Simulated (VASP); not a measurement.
# K (P-1) in VASP: single point with PBE

Aim: the single point of K with PBE.

All numbers are computed with VASP 6.6.1; they aren't measurements. Logs are shortened: lines on timing, memory, paths and dates and some standing lists are left out, and cuts for length are marked.

## 1. The cell of the first run

The typed cell holds 1 atom: a = 4.234 Å, b = 4.402 Å, c = 4.296 Å, α = 90.62°, β = 89.05°, γ = 88.30°.

## 2. Single point, PBE

Input file INCAR:

```
  PREC = Accurate
  ENCUT = 520
  EDIFF = 1E-7
  ISMEAR = -1
  SIGMA = 0.05
  LREAL = False
  LASPH = True
  NELM = 60
  ALGO = Fast
  ISIF = 2
  LWAVE = False
  LCHARG = False
  GGA = PE
  NBANDS = 10
```

Input file KPOINTS:

```
Automatic mesh
0
Gamma
  6 6 6
```

Input file POSCAR:

```
K
1.0
    4.2332679100      0.0640725300      0.0355096800
    0.0640725300      4.4019314000     -0.0238441600
    0.0355096800     -0.0238441600      4.2961191600
K
1
Direct
    0.0000000000      0.0000000000      0.0000000000
```

Potentials or basis: VASP PAW PBE potentials, release 64 (K_sv).

Command:

```sh
$ cat potpaw_PBE.64/K_sv/POTCAR > POTCAR
$ mpirun -np 1 vasp_std > vasp.out
```

OUTCAR:

```text
PREC = Accurate
   ENCUT = 520
   EDIFF = 1E-7
   ISMEAR = -1
   LREAL = False
   LASPH = True
   NELM = 60
   ISIF = 2
   GGA = PE

 ion  position               nearest neighbor table
   1  0.000  0.000  0.000-

  LATTYP: Found a triclinic cell.
 ALAT       =     4.2339016786
 B/A-ratio  =     1.4638457077
 C/A-ratio  =     1.0147453586
 COS(alpha) =     0.0036137360
 COS(beta)  =     0.0165664622
 COS(gamma) =     0.7041845373

  Lattice vectors:

 A1 = (   4.2332679100,   0.0640725300,   0.0355096800)
 A2 = (   4.2973404400,   4.4660039300,   0.0116655200)
 A3 = (   0.0355096800,  -0.0238441600,   4.2961191600)

Analysis of symmetry for initial positions (statically):
=====================================================================
 Subroutine PRICEL returns:
 Original cell was already a primitive cell.

 Routine SETGRP: Setting up the symmetry group for a
 triclinic supercell.

 Subroutine GETGRP returns: Found  2 space group operations
 (whereof  2 operations were pure point group operations)
 out of a pool of  2 trial point group operations.

The static configuration has the point symmetry S_2 .

Analysis of symmetry for dynamics (positions and initial velocities):
=====================================================================
 Subroutine PRICEL returns:
 Original cell was already a primitive cell.

 Routine SETGRP: Setting up the symmetry group for a
 triclinic supercell.

 Subroutine GETGRP returns: Found  2 space group operations
 (whereof  2 operations were pure point group operations)
 out of a pool of  2 trial point group operations.

The dynamic configuration has the point symmetry S_2 .

 Subroutine INISYM returns: Found  2 space group operations
 (whereof  2 operations are pure point group operations),
 and found     1 'primitive' translations

----------------------------------------------------------------------------------------

                                     Primitive cell

  volume of cell :      80.0306

  direct lattice vectors                    reciprocal lattice vectors
     4.233267910  0.064072530  0.035509680     0.236292885 -0.003450056 -0.001972233
     0.064072530  4.401931400 -0.023844160    -0.003450056  0.227230212  0.001289681
     0.035509680 -0.023844160  4.296119160    -0.001972233  0.001289681  0.232791677

  length of vectors
     4.233901679  4.402462252  4.296332077     0.236326300  0.227260061  0.232803604

  position of ions in fractional coordinates (direct lattice)
     0.000000000  0.000000000  0.000000000

  ion indices of the primitive-cell ions
   primitive index   ion index
                 1           1

----------------------------------------------------------------------------------------

 KPOINTS: Automatic mesh

Automatic generation of k-mesh.
 Grid dimensions read from file:
 generate k-points for:    6    6    6

 Generating k-lattice:

  Cartesian coordinates                     Fractional coordinates (reciprocal lattice)
     0.039382147 -0.000575009 -0.000328706     0.166666667 -0.000000000 -0.000000000
    -0.000575009  0.037871702  0.000214947     0.000000000  0.166666667 -0.000000000
    -0.000328706  0.000214947  0.038798613    -0.000000000  0.000000000  0.166666667

  Length of vectors
     0.039387717  0.037876677  0.038800601

  Shift w.r.t. Gamma in fractional coordinates (k-lattice)
     0.000000000  0.000000000  0.000000000

 Subroutine IBZKPT returns following result:
 ===========================================

 Found    112 irreducible k-points:

 Following reciprocal coordinates:
            Coordinates               Weight
  0.000000  0.000000  0.000000      1.000000
  0.166667  0.000000  0.000000      2.000000
  0.333333  0.000000  0.000000      2.000000
  0.500000 -0.000000 -0.000000      1.000000
 -0.000000  0.166667  0.000000      2.000000
  0.166667  0.166667 -0.000000      2.000000
[... 16 lines left out ...]
  0.333333  0.000000  0.166667      2.000000
  0.500000 -0.000000  0.166667      2.000000
 [... further k-points ...]
   k-points           NKPTS =    112   k-points in BZ     NKDIM =    112   number of bands    NBANDS=     10
   number of dos      NEDOS =    301   number of ions     NIONS =      1
   total plane-waves  NPLWV =  36864
   dimension x,y,z NGX =    32 NGY =   36 NGZ =   32
   dimension x,y,z NGXF=    64 NGYF=   72 NGZF=   64
   ions per type =               1
   NGX,Y,Z   is equivalent  to a cutoff of  12.56, 13.59, 12.38 a.u.
   NGXF,Y,Z  is equivalent  to a cutoff of  25.13, 27.19, 24.76 a.u.
 SYSTEM =  unknown system
   PREC   = accura    normal or accurate (medium, high low for compatibility)
   ISTART =      0    job   : 0-new  1-cont  2-samecut
   ICHARG =      2    charge: 1-file 2-atom 10-const
   ISPIN  =      1    spin polarized calculation?
   LNONCOLLINEAR =      F non collinear calculations
   LSORBIT =      F    spin-orbit coupling
   LASPH  =      T    aspherical Exc in radial PAW
   ENCUT  =  520.0 eV  38.22 Ry    6.18 a.u.   7.87  8.19  7.99*2*pi/ulx,y,z
   NELM   =     60;   NELMIN=  2; NELMDL= -5     # of ELM steps
   EDIFF  = 0.1E-06   stopping-criterion for ELM
   LREAL  =      F    real-space projection
   EDIFFG = 0.1E-05   stopping-criterion for IOM
   NSW    =      0    number of steps for IOM
   IBRION =     -1    ionic relax: 0-MD 1-quasi-New 2-CG
   NFREE  =      0    steps in history (QN), initial steepest desc. (CG)
   ISIF   =      2    stress and relaxation
   ISYM   =      2    0-nonsym 1-usesym 2-fastsym
   POTIM  = 0.5000    time-step for ionic-motion
   TEBEG  =    0.0;   TEEND  =   0.0 temperature during run
   PSTRESS=    0.0 pullay stress
   NELECT =       9.0000    total number of electrons
   NUPDOWN=      -1.0000    fix difference up-down
   EMIN   =  10.00;   EMAX   =-10.00  energy-range for DOS
   EFERMI =   0.00;   METHOD = LEGACY
   ISMEAR =    -1;   SIGMA  =   0.05  broadening in eV -4-tet -1-fermi 0-gaus
   EFERMI_NEDOS =   21; number of points for ismear=-14 and -15
   IALGO  =     68    algorithm
   IMIX   =      4    mixing-type and parameters
     AMIX     =   0.40;   BMIX     =  1.00
     AMIX_MAG =   1.60;   BMIX_MAG =  1.00
  volume/ion in A,a.u.               =      80.03       540.07
  Fermi-wavevector in a.u.,A,eV,Ry     =   0.790200  1.493262  8.495696  0.624416
  Thomas-Fermi vector in A             =   1.895494
   LORBIT       =      0    0 simple, 1 ext, 2 COOP (PROOUT), +10 PAW based schemes
   GGA     = PE    functional components
   LHFCALC =     F    Hartree Fock is set to
   AEXX    =    0.0000 exact exchange contribution
   IVDW    =     0    specifies the selected vdW correction
   LEPSILON=     F    determine dielectric tensor
   LRPA    =     F    only Hartree local field effects (RPA)
 non-spin polarized calculation
 RMM-DIIS sequential band-by-band and
  energy-cutoff  :      520.00
  volume of cell :       80.03
 maximum number of plane-waves:      2175
   NGX = 15   NGY = 17   NGZ = 15

 number of electron       9.0000000 magnetization

 Free energy of the ion-electron system (eV)
  ---------------------------------------------------
  ext. energy  EPLUGINS =         0.00000000
  ---------------------------------------------------
  free energy    TOTEN  =        -0.93841641 eV

  energy without entropy =       -0.92874141  energy(sigma->0) =       -0.93357891

 E-fermi :  -0.2076     XC(G=0):  -5.4413

 val. band max:       -0.2190431968   @ k =   0.3333   0.1667   0.3333
 cond. band min:      -0.1880474472   @ k =   0.3333  -0.1667   0.3333
 fundamental gap:      0.0309957496
 Fermi energy:        -0.2075632419

 k-point     1 :       0.0000    0.0000    0.0000
  band No.  band energies     occupation
      1     -32.6135      2.00000
      2     -16.0589      2.00000
      3     -16.0542      2.00000
      4     -16.0512      2.00000
      5      -2.3176      2.00000
      6       2.5740      0.00000
      7       2.6662      0.00000
      8       5.7171      0.00000
      9       5.8429      0.00000
     10       5.9514      0.00000

 k-point     2 :       0.1667    0.0000    0.0000
  band No.  band energies     occupation
      1     -32.6122      2.00000
      2     -16.0760      2.00000
      3     -16.0567      2.00000
      4     -16.0521      2.00000
      5      -2.0524      2.00000
      6       2.3918      0.00000
      7       2.7211      0.00000
      8       4.9598      0.00000
      9       5.1624      0.00000
     10       5.5544      0.00000

 k-point     3 :       0.3333    0.0000    0.0000
  band No.  band energies     occupation
      1     -32.6097      2.00000
      2     -16.1252      2.00000
      3     -16.0523      2.00000
      4     -16.0478      2.00000
      5      -1.2931      2.00000
      6       1.2790      0.00000
      7       3.0453      0.00000
      8       4.3983      0.00000
      9       4.5785      0.00000
     10       5.7923      0.00000

 k-point     4 :       0.5000   -0.0000   -0.0000
  band No.  band energies     occupation
      1     -32.6084      2.00000
      2     -16.1495      2.00000
      3     -16.0501      2.00000
      4     -16.0457      2.00000
      5      -0.2220      1.14294
      6      -0.0261      0.05166
      7       3.2474      0.00000
      8       4.1990      0.00000
      9       4.3713      0.00000
     10       5.9754      0.00000
[... 222 lines left out ...]
 k-point    22 :       0.1667   -0.0000    0.1667
  band No.  band energies     occupation
      1     -32.6112      2.00000
      2     -16.0748      2.00000
      3     -16.0726      2.00000
      4     -16.0549      2.00000
      5      -1.8084      2.00000
      6       2.4669      0.00000
      7       2.5925      0.00000
      8       4.3255      0.00000
      9       4.8685      0.00000
     10       5.4860      0.00000

 k-point    23 :       0.3333    0.0000    0.1667
  band No.  band energies     occupation
      1     -32.6086      2.00000
      2     -16.1227      2.00000
      3     -16.0687      2.00000
      4     -16.0505      2.00000
      5      -1.0695      2.00000
      6       1.4854      0.00000
      7       2.9236      0.00000
      8       3.9621      0.00000
      9       4.4850      0.00000
     10       5.4511      0.00000

 k-point    24 :       0.5000   -0.0000    0.1667
  band No.  band energies     occupation
      1     -32.6073      2.00000
      2     -16.1468      2.00000
      3     -16.0664      2.00000
      4     -16.0484      2.00000
      5       0.0521      0.01104
      6       0.1232      0.00267
      7       3.2775      0.00000
      8       3.7009      0.00000
      9       4.2993      0.00000
     10       5.5036      0.00000

 [... further k-points ...]
[... 5 lines left out ...]
  --------------------------------------------------------------------------------------
  -------------------------------------------------------------------------------------
  Total        0.0583321     -0.0988447     -0.0077200      0.0418894     -0.0147004      0.0231414
  in kB        1.1677838     -1.9788284     -0.1545510      0.8386068     -0.2942963      0.4632813
  external PRESSURE =      -0.3218652 kB  Pullay stress =       0.0000000 kB

 VOLUME and BASIS-vectors are now :
 -----------------------------------------------------------------------------
  energy-cutoff  :      520.00
  volume of cell :       80.03
      direct lattice vectors                 reciprocal lattice vectors
     4.233267910  0.064072530  0.035509680     0.236292885 -0.003450056 -0.001972233
     0.064072530  4.401931400 -0.023844160    -0.003450056  0.227230212  0.001289681
     0.035509680 -0.023844160  4.296119160    -0.001972233  0.001289681  0.232791677

 POSITION                                       TOTAL-FORCE (eV/Angst)
 -----------------------------------------------------------------------------------
      0.00000      0.00000      0.00000         0.000000      0.000000     -0.000000
 -----------------------------------------------------------------------------------
    total drift:                                0.000000     -0.000000      0.000000

  FREE ENERGIE OF THE ION-ELECTRON SYSTEM (eV)
  ---------------------------------------------------
  free  energy   TOTEN  =        -0.9384164100 eV

  energy  without entropy=       -0.9287414056  energy(sigma->0) =       -0.93357891
```

It took 60 s on 1 thread of AMD EPYC 7R13 (Zen 3), shared host; peak memory 0.2 GiB.

What came out:

* Free energy: -0.9384 eV
* Pressure: 0.0 GPa

Stress tensor (GPa, compression positive):
```
 0.12  0.08  0.05
 0.08 -0.20 -0.03
 0.05 -0.03 -0.02
```
